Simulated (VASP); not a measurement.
A run of VASP 6.6.1 is set up as follows.

The input INCAR:

```
SYSTEM = CdSe
  PREC = Accurate
  ENCUT = 400
  EDIFF = 1E-6
  ISMEAR = 0
  SIGMA = 0.03
  LREAL = .FALSE.
  LASPH = .TRUE.
  NELM = 120
  ALGO = Normal
  ISIF = 2
  LWAVE = .FALSE.
  LCHARG = .FALSE.
  LDIPOL = .TRUE.
  IDIPOL = 3
  DIPOL = 0.5 0.5 0.500
  GGA = CA
  NBANDS = 126
  GGA_COMPAT = .FALSE.
  NELMDL = -8
```

File KPOINTS:

```
regular mesh
0
G
  3 3 1
  0 0 0
```

File POSCAR:

```
CdSe
1.0
    6.9326653239      0.0000000000      0.0000000000
    0.0000000000      7.3617795567      0.0000000000
    0.0000000000      0.0000000000     24.6258134943
Cd Se
12 12
Direct
   -0.0351450013      0.6113854517      0.3060116054
    0.4648549987      0.3886145483      0.3060116054
    0.0092480336      0.1711880461      0.3663018392
    0.5092480336      0.8288119539      0.3663018392
    0.0091338246      0.6686854170      0.4589149805
    0.5091338246      0.3313145830      0.4589149805
    0.0091343190      0.1686854314      0.5410850645
    0.5091343190      0.8313145686      0.5410850645
    0.0092491292      0.6711879012      0.6336982165
    0.5092491292      0.3288120988      0.6336982165
   -0.0351431371      0.1113848812      0.6939886020
    0.4648568629      0.8886151188      0.6939886020
    0.6225400149      0.6829370599      0.2766436149
    0.1225400149      0.3170629401      0.2766436149
    0.6308833510      0.1656276682      0.3715580611
    0.1308833510      0.8343723318      0.3715580611
    0.6323363608      0.6665406280      0.4548335245
    0.1323363608      0.3334593720      0.4548335245
    0.6323367198      0.1665406669      0.5451663122
    0.1323367198      0.8334593331      0.5451663122
    0.6308843954      0.6656278911      0.6284418383
    0.1308843954      0.3343721089      0.6284418383
    0.6225419902      0.1829377906      0.7233563409
    0.1225419902      0.8170622094      0.7233563409
```

Potentials or basis: VASP PAW LDA potentials, release 64 (Cd, Se).

The run is started by

```console
$ cat potpaw_LDA.64/Cd/POTCAR potpaw_LDA.64/Se/POTCAR > POTCAR
$ mpirun -np 1 vasp_std > vasp.out
```

Predict the band gap on the k mesh.

1.23 eV.

Predict the largest force.

0.061 eV/Å.

Forces on the atoms (eV/Å):
```
Cd  -0.024  0.001 -0.012
Cd  -0.024 -0.001 -0.012
Cd  -0.001 -0.020  0.007
Cd  -0.001  0.020  0.007
Cd   0.004 -0.008  0.013
Cd   0.004  0.008  0.013
Cd   0.004 -0.008 -0.013
Cd   0.004  0.008 -0.013
Cd  -0.001 -0.020 -0.007
Cd  -0.001  0.020 -0.007
Cd  -0.024  0.001  0.012
Cd  -0.024 -0.001  0.012
Se   0.011  0.024 -0.054
Se   0.011 -0.024 -0.054
Se   0.023 -0.022 -0.001
Se   0.023  0.022 -0.001
Se  -0.013  0.005 -0.010
Se  -0.013 -0.005 -0.010
Se  -0.013  0.005  0.010
Se  -0.013 -0.005  0.010
Se   0.023 -0.022  0.001
Se   0.023  0.022  0.001
Se   0.011  0.024  0.054
Se   0.011 -0.024  0.054
```

Cost: the LDA single point behind this (24 atoms in its input) needed 27 min of wall time on one MPI rank of Intel Xeon 8259CL. The host was shared, so the time is rough.
